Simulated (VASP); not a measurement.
Crystal: Mg.

```xyz
4
Lattice="3.2031 0.0000 0.0000 -1.6015 2.7739 0.0000 0.0000 0.0000 10.4612" Properties=species:S:1:pos:R:3 pbc="T T T"
Mg    0.0000    0.0000    0.0000
Mg    0.0000    0.0000    5.2306
Mg    0.0000    1.8493    2.6153
Mg    1.6015    0.9246    7.8459
```

```yaml
Program: VASP 6.6.1
Task: relaxation of cell and atoms
Functional: LDA
Potentials_or_basis: VASP PAW LDA potentials, release 64 (Mg)
Cutoff: 600 eV
k_mesh: 11 × 11 × 3
Occupations: fermi-dirac, width 0.1 eV
Spin: no spin polarisation
```

At the start: pressure -2.7 GPa; volume 23.24 Å³/atom.

Task: Where does the relaxation end?

Result: Over 5 steps the energy falls by 15.8 meV/atom and the volume is 21.48 Å³/atom (-7.6 %); space group P6_3/mmc (No. 194, to 0.1 Å) before and after.

Step by step:
| step | energy change (eV) | largest force (eV/Å) | pressure (GPa) | volume (Å³) |
| --- | --- | --- | --- | --- |
| 1 | 0.0000 | 0.0000 | -2.71 | 92.95 |
| 2 | -0.0585 | 0.0000 | -0.81 | 87.77 |
| 3 | -0.0631 | 0.0000 | -0.04 | 86.04 |
| 4 | -0.0631 | 0.0000 | 0.03 | 85.91 |
| 5 | -0.0632 | 0.0000 | 0.03 | 85.91 |

Final structure:
```yaml
crystal:
  lattice:
    - [3.12358, 0.00000, 0.00000]
    - [-1.56179, 2.70510, 0.00000]
    - [0.00000, 0.00000, 10.16746]
  atoms:
    - { symbol: Mg, position: [0.00000, 0.00000, 0.00000] }
    - { symbol: Mg, position: [0.00000, 0.00000, 0.50000] }
    - { symbol: Mg, position: [0.33333, 0.66667, 0.25000] }
    - { symbol: Mg, position: [0.66667, 0.33333, 0.75000] }
```

Run time: the LDA cell relaxation behind this (4 atoms in its input) took 25 s of wall time on one MPI rank of Intel Xeon 8481C. The command was `mpirun -np 1 vasp_std > vasp.out`. The host was shared with other jobs, which can slow a run.
